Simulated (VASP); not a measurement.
# Bi2Mo (P6/mmm) in VASP: further runs

The runs below take Bi2Mo through single point, with PBE.

Everything below comes from runs of VASP 6.6.1. Logs are shortened: lines on timing, memory, paths and dates and some standing lists are left out, and cuts for length are marked.

## 1. The cell of the first run

The structure is hexagonal, space group P6/mmm (No. 191). Conventional cell: a = 5.283 Å, b = 5.283 Å, c = 3.160 Å, α = 90.00°, β = 90.00°, γ = 120.00°. Within 4.0 Å of Bi (site symmetry -6m2) lie 5 Bi at 3.05 to 3.16 Å and 6 Mo at 3.44 Å. Mo (site symmetry 6/mmm) has 2 Mo at 3.16 Å and 12 Bi at 3.44 Å within 4.2 Å.

## 2. Single point, PBE

The input, INCAR:

```
ALGO = Normal ; EDIFF = 1E-6
ENCUT = 500 ; GGA = PE
GGA_COMPAT = False ; ISIF = 2
ISMEAR = 0 ; LASPH = True
LCHARG = False ; LREAL = False
LWAVE = False ; NBANDS = 29
NELM = 120 ; PREC = Accurate
SIGMA = 0.1
```

The input, KPOINTS:

```
k-points
0
Gamma
  6 6 4
```

The input, POSCAR:

```
Bi2Mo
1.0
    5.2833967800      0.0000000000      0.0000000000
   -2.6416983900      4.5755558297      0.0000000000
    0.0000000000      0.0000000000      3.1600251863
Bi Mo
2 1
Direct
    0.3333333333      0.6666666667      0.5000000000
    0.6666666667      0.3333333333      0.5000000000
    0.0000000000      0.0000000000      0.0000000000
```

Potentials or basis: VASP PAW PBE potentials, release 64 (Bi_d, Mo_sv).

Command:

```
$ cat potpaw_PBE.64/Bi_d/POTCAR potpaw_PBE.64/Mo_sv/POTCAR > POTCAR
$ mpirun -np 1 vasp_std > vasp.out
```

OUTCAR:

```text
EDIFF = 1E-6
   ENCUT = 500
   GGA = PE
   ISIF = 2
   ISMEAR = 0
   LASPH = True
   LREAL = False
   NELM = 120
   PREC = Accurate

 ion  position               nearest neighbor table
   1  0.333  0.667  0.500-   2 3.05   2 3.05   2 3.05   3 3.44   3 3.44   3 3.44   3 3.44   3 3.44
                             3 3.44
   2  0.667  0.333  0.500-   1 3.05   1 3.05   1 3.05   3 3.44   3 3.44   3 3.44   3 3.44   3 3.44
                             3 3.44
   3  0.000  0.000  0.000-   1 3.44   2 3.44   1 3.44   2 3.44   1 3.44   1 3.44   2 3.44   2 3.44
                             2 3.44   2 3.44   1 3.44   1 3.44

  LATTYP: Found a hexagonal cell.
 ALAT       =     5.2833967800
 C/A-ratio  =     0.5981048401

  Lattice vectors:

 A1 = (   5.2833967800,   0.0000000000,   0.0000000000)
 A2 = (  -2.6416983900,   4.5755558297,   0.0000000000)
 A3 = (   0.0000000000,   0.0000000000,   3.1600251863)

Analysis of symmetry for initial positions (statically):
=====================================================================
 Subroutine PRICEL returns:
 Original cell was already a primitive cell.

 Routine SETGRP: Setting up the symmetry group for a
 hexagonal supercell.

 Subroutine GETGRP returns: Found 24 space group operations
 (whereof 24 operations were pure point group operations)
 out of a pool of 24 trial point group operations.

The static configuration has the point symmetry D_6h.

Analysis of symmetry for dynamics (positions and initial velocities):
=====================================================================
 Subroutine PRICEL returns:
 Original cell was already a primitive cell.

 Routine SETGRP: Setting up the symmetry group for a
 hexagonal supercell.

 Subroutine GETGRP returns: Found 24 space group operations
 (whereof 24 operations were pure point group operations)
 out of a pool of 24 trial point group operations.

The dynamic configuration has the point symmetry D_6h.

 Subroutine INISYM returns: Found 24 space group operations
 (whereof 24 operations are pure point group operations),
 and found     1 'primitive' translations

----------------------------------------------------------------------------------------

                                     Primitive cell

  volume of cell :      76.3920

  direct lattice vectors                    reciprocal lattice vectors
     5.283396780  0.000000000  0.000000000     0.189272175  0.109276341  0.000000000
    -2.641698390  4.575555830  0.000000000     0.000000000  0.218552682  0.000000000
     0.000000000  0.000000000  3.160025186     0.000000000  0.000000000  0.316453174

  length of vectors
     5.283396780  5.283396780  3.160025186     0.218552682  0.218552682  0.316453174

  position of ions in fractional coordinates (direct lattice)
     0.333333333  0.666666667  0.500000000
     0.666666667  0.333333333  0.500000000
     0.000000000  0.000000000  0.000000000

  ion indices of the primitive-cell ions
   primitive index   ion index
                 1           1
                 2           2
                 3           3

----------------------------------------------------------------------------------------

 KPOINTS: k-points

Automatic generation of k-mesh.
 Grid dimensions read from file:
 generate k-points for:    6    6    4

 Generating k-lattice:

  Cartesian coordinates                     Fractional coordinates (reciprocal lattice)
     0.031545363  0.018212724  0.000000000     0.166666667  0.000000000  0.000000000
     0.000000000  0.036425447  0.000000000     0.000000000  0.166666667  0.000000000
     0.000000000  0.000000000  0.079113293     0.000000000  0.000000000  0.250000000

  Length of vectors
     0.036425447  0.036425447  0.079113293

  Shift w.r.t. Gamma in fractional coordinates (k-lattice)
     0.000000000  0.000000000  0.000000000

 Subroutine IBZKPT returns following result:
 ===========================================

 Found     21 irreducible k-points:

 Following reciprocal coordinates:
            Coordinates               Weight
  0.000000  0.000000  0.000000      1.000000
  0.166667 -0.000000  0.000000      6.000000
  0.333333 -0.000000  0.000000      6.000000
  0.500000 -0.000000  0.000000      3.000000
  0.166667  0.166667  0.000000      6.000000
  0.333333  0.166667  0.000000     12.000000
[... 13 lines left out ...]
  0.333333  0.166667  0.500000     12.000000
  0.333333  0.333333  0.500000      2.000000
   k-points           NKPTS =     21   k-points in BZ     NKDIM =     21   number of bands    NBANDS=     29
   number of dos      NEDOS =    301   number of ions     NIONS =      3
   total plane-waves  NPLWV =  38400
   dimension x,y,z NGX =    40 NGY =   40 NGZ =   24
   dimension x,y,z NGXF=    80 NGYF=   80 NGZF=   48
   ions per type =               2   1
   NGX,Y,Z   is equivalent  to a cutoff of  12.59, 12.59, 12.63 a.u.
   NGXF,Y,Z  is equivalent  to a cutoff of  25.17, 25.17, 25.25 a.u.
 SYSTEM =  unknown system
   PREC   = accura    normal or accurate (medium, high low for compatibility)
   ISTART =      0    job   : 0-new  1-cont  2-samecut
   ICHARG =      2    charge: 1-file 2-atom 10-const
   ISPIN  =      1    spin polarized calculation?
   LNONCOLLINEAR =      F non collinear calculations
   LSORBIT =      F    spin-orbit coupling
   LASPH  =      T    aspherical Exc in radial PAW
   ENCUT  =  500.0 eV  36.75 Ry    6.06 a.u.   9.63  9.63  5.76*2*pi/ulx,y,z
   NELM   =    120;   NELMIN=  2; NELMDL= -5     # of ELM steps
   EDIFF  = 0.1E-05   stopping-criterion for ELM
   LREAL  =      F    real-space projection
   EDIFFG = 0.1E-04   stopping-criterion for IOM
   NSW    =      0    number of steps for IOM
   IBRION =     -1    ionic relax: 0-MD 1-quasi-New 2-CG
   NFREE  =      0    steps in history (QN), initial steepest desc. (CG)
   ISIF   =      2    stress and relaxation
   ISYM   =      2    0-nonsym 1-usesym 2-fastsym
   POTIM  = 0.5000    time-step for ionic-motion
   TEBEG  =    0.0;   TEEND  =   0.0 temperature during run
   PSTRESS=    0.0 pullay stress
   NELECT =      44.0000    total number of electrons
   NUPDOWN=      -1.0000    fix difference up-down
   EMIN   =  10.00;   EMAX   =-10.00  energy-range for DOS
   EFERMI =   0.00;   METHOD = LEGACY
   ISMEAR =     0;   SIGMA  =   0.10  broadening in eV -4-tet -1-fermi 0-gaus
   EFERMI_NEDOS =   21; number of points for ismear=-14 and -15
   IALGO  =     38    algorithm
   IMIX   =      4    mixing-type and parameters
     AMIX     =   0.40;   BMIX     =  1.00
     AMIX_MAG =   1.60;   BMIX_MAG =  1.00
  volume/ion in A,a.u.               =      25.46       171.84
  Fermi-wavevector in a.u.,A,eV,Ry     =   1.362103  2.574001 25.243211  1.855324
  Thomas-Fermi vector in A             =   2.488621
   LORBIT       =      0    0 simple, 1 ext, 2 COOP (PROOUT), +10 PAW based schemes
   GGA     = PE    functional components
   LHFCALC =     F    Hartree Fock is set to
   AEXX    =    0.0000 exact exchange contribution
   IVDW    =     0    specifies the selected vdW correction
   LEPSILON=     F    determine dielectric tensor
   LRPA    =     F    only Hartree local field effects (RPA)
 non-spin polarized calculation
 Gauss-broadening in eV      SIGMA  =   0.10
  energy-cutoff  :      500.00
  volume of cell :       76.39
 maximum number of plane-waves:      1955
 NGX is ok and might be reduce to    40

 number of electron      43.9999997 magnetization

 Free energy of the ion-electron system (eV)
  ---------------------------------------------------
  ext. energy  EPLUGINS =         0.00000000
  ---------------------------------------------------
  free energy    TOTEN  =       -15.27117281 eV

  energy without entropy =      -15.24976735  energy(sigma->0) =      -15.26047008

 E-fermi :   9.1668     XC(G=0): -11.1075

 val. band max:        9.1626293867   @ k =   0.1667   0.1667   0.5000
 cond. band min:       9.1888122592   @ k =   0.5000  -0.0000   0.0000
 fundamental gap:      0.0261828724
 Fermi energy:         9.1667925869

 k-point     1 :       0.0000    0.0000    0.0000
  band No.  band energies     occupation
      1     -51.8436      2.00000
      2     -25.8991      2.00000
      3     -25.8991      2.00000
      4     -25.7796      2.00000
      5     -14.1291      2.00000
      6     -13.9380      2.00000
[... 21 lines left out ...]
     28      16.5759      0.00000
     29      17.6074      0.00000

 k-point     2 :       0.1667   -0.0000    0.0000
  band No.  band energies     occupation
      1     -51.8436      2.00000
      2     -25.8993      2.00000
      3     -25.8991      2.00000
      4     -25.7796      2.00000
      5     -14.1239      2.00000
      6     -13.9831      2.00000
[... 21 lines left out ...]
     28      16.1407      0.00000
     29      17.4945      0.00000

 k-point     3 :       0.3333   -0.0000    0.0000
  band No.  band energies     occupation
      1     -51.8436      2.00000
      2     -25.8997      2.00000
      3     -25.8991      2.00000
      4     -25.7797      2.00000
      5     -14.1088      2.00000
      6     -14.0382      2.00000
[... 21 lines left out ...]
     28      15.1897      0.00000
     29      15.2854      0.00000

 k-point     4 :       0.5000   -0.0000    0.0000
  band No.  band energies     occupation
      1     -51.8436      2.00000
      2     -25.8999      2.00000
      3     -25.8991      2.00000
      4     -25.7797      2.00000
      5     -14.0892      2.00000
      6     -14.0729      2.00000
[... 501 lines left out ...]
     28      13.2291      0.00000
     29      14.0759      0.00000

 k-point    20 :       0.3333    0.1667    0.5000
  band No.  band energies     occupation
      1     -51.8255      2.00000
      2     -26.0062      2.00000
      3     -25.8760      2.00000
      4     -25.8759      2.00000
      5     -14.0042      2.00000
      6     -13.9451      2.00000
[... 21 lines left out ...]
     28      13.6544      0.00000
     29      14.4283      0.00000

 k-point    21 :       0.3333    0.3333    0.5000
  band No.  band energies     occupation
      1     -51.8255      2.00000
      2     -26.0062      2.00000
      3     -25.8760      2.00000
      4     -25.8760      2.00000
      5     -14.0219      2.00000
      6     -13.9496      2.00000
[... 21 lines left out ...]
     28      13.5371      0.00000
     29      15.1745      0.00000

------------------------ aborting loop because EDIFF is reached ----------------------------------------

  FORCE on cell =-STRESS in cart. coord.  units (eV):
  Direction    XX          YY          ZZ          XY          YZ          ZX
  --------------------------------------------------------------------------------------
  -------------------------------------------------------------------------------------
  Total        0.0035732      0.0035732     -0.0252360      0.0000000      0.0000000      0.0000000
  in kB        0.0749403      0.0749403     -0.5292771      0.0000000      0.0000000      0.0000000
  external PRESSURE =      -0.1264655 kB  Pullay stress =       0.0000000 kB

 VOLUME and BASIS-vectors are now :
 -----------------------------------------------------------------------------
  energy-cutoff  :      500.00
  volume of cell :       76.39
      direct lattice vectors                 reciprocal lattice vectors
     5.283396780  0.000000000  0.000000000     0.189272175  0.109276341  0.000000000
    -2.641698390  4.575555830  0.000000000     0.000000000  0.218552682  0.000000000
     0.000000000  0.000000000  3.160025186     0.000000000  0.000000000  0.316453174

 POSITION                                       TOTAL-FORCE (eV/Angst)
 -----------------------------------------------------------------------------------
     -0.00000      3.05037      1.58001        -0.000000     -0.000000      0.000000
      2.64170      1.52519      1.58001         0.000000      0.000000      0.000000
      0.00000      0.00000      0.00000         0.000000      0.000000      0.000000
 -----------------------------------------------------------------------------------
    total drift:                                0.000000      0.000000      0.000000

  FREE ENERGIE OF THE ION-ELECTRON SYSTEM (eV)
  ---------------------------------------------------
  free  energy   TOTEN  =       -15.2711728078 eV

  energy  without entropy=      -15.2497673542  energy(sigma->0) =      -15.26047008
```

Wall time 26 s (1 thread of Intel Xeon 8481C, shared host); peak memory 0.2 GiB.

What came out:

```
Free energy            : -15.2712 eV
Pressure               : 0.0 GPa
Band gap on the k mesh : zero (bands 22 and 23 overlap by 1.38 eV)
```

Levels at points of the mesh, in eV from the Fermi level:
| k point | band 19 | band 20 | band 21 | band 22 | band 23 | band 24 | band 25 | band 26 |
| --- | --- | --- | --- | --- | --- | --- | --- | --- |
| (0.00, 0.00, 0.00) | -2.19 | -1.03 | -1.03 | 0.76 | 0.76 | 1.15 | 1.34 | 1.34 |
| (0.50, 0.00, 0.00) | -1.62 | -1.29 | 0.02 | 0.47 | 0.76 | 1.12 | 3.75 | 4.58 |
| (0.00, 0.00, 0.50) | -2.16 | -1.98 | -1.88 | -1.88 | -0.62 | -0.62 | 1.86 | 3.42 |
| (0.50, 0.00, 0.50) | -3.84 | -1.56 | -0.73 | -0.31 | -0.20 | 0.85 | 1.22 | 2.84 |

Caveat: the k points lie up to 0.50 Å⁻¹ apart, too coarse for converged energies and pressures of a metal; spin-orbit coupling is left out, which moves the levels of the heavy elements.

## 3. Single point, PBE

This run uses another cell than the first one, of 18.25 Å³/atom.

The input, INCAR:

```
  PREC = Accurate
  ENCUT = 500
  EDIFF = 1E-6
  ISMEAR = 0
  SIGMA = 0.1
  LREAL = F
  LASPH = T
  NELM = 120
  ALGO = Normal
  ISIF = 2
  LWAVE = F
  LCHARG = F
  GGA = PE
  NBANDS = 29
  GGA_COMPAT = F
```

The input, KPOINTS:

```
regular mesh
0
Gamma
  6 6 4
```

The input, POSCAR:

```
Bi2Mo
1.0
    3.8827808962      0.0000000000      0.0000000000
   -1.9413904481      3.3625868935      0.0000000000
    0.0000000000      0.0000000000      4.1923713996
Bi Mo
2 1
Direct
    0.3333333333      0.6666666667      0.5000000000
    0.6666666667      0.3333333333      0.5000000000
    0.0000000000      0.0000000000      0.0000000000
```

Potentials or basis: VASP PAW PBE potentials, release 64 (Bi_d, Mo_sv).

Command:

```
$ cat potpaw_PBE.64/Bi_d/POTCAR potpaw_PBE.64/Mo_sv/POTCAR > POTCAR
$ mpirun -np 1 vasp_std > vasp.out
```

Run time: 28 s. Hardware: 1 thread of Intel Xeon 8481C, shared host; peak memory 0.17 GiB.

Results (log left out):

| Quantity | Value |
| --- | --- |
| Free energy | 0.3614 eV |
| Pressure | 128.8 GPa |
| Band gap on the k mesh | zero (bands 22 and 23 overlap by 1.64 eV) |

Stress tensor (GPa, compression positive):
```
183.92   0.00   0.00
  0.00 183.92   0.00
  0.00   0.00  18.61
```

Levels at points of the mesh, in eV from the Fermi level:
| k point | band 20 | band 21 | band 22 | band 23 | band 24 | band 25 |
| --- | --- | --- | --- | --- | --- | --- |
| (0.00, 0.00, 0.00) | -3.22 | -0.86 | -0.86 | -0.30 | 0.60 | 0.60 |
| (0.50, 0.00, 0.00) | -0.96 | -0.76 | -0.49 | 0.10 | 0.56 | 1.74 |
| (0.00, 0.00, 0.50) | -2.19 | -2.19 | -1.29 | -1.29 | -1.12 | 2.30 |
| (0.50, 0.00, 0.50) | -1.91 | -0.61 | 0.31 | 0.33 | 1.10 | 1.26 |

Caveat: the k points lie up to 0.37 Å⁻¹ apart, too coarse for converged energies and pressures of a metal; spin-orbit coupling is left out, which moves the levels of the heavy elements.

The gap in the log of VASP goes by the Fermi energy; the results here count the filled bands.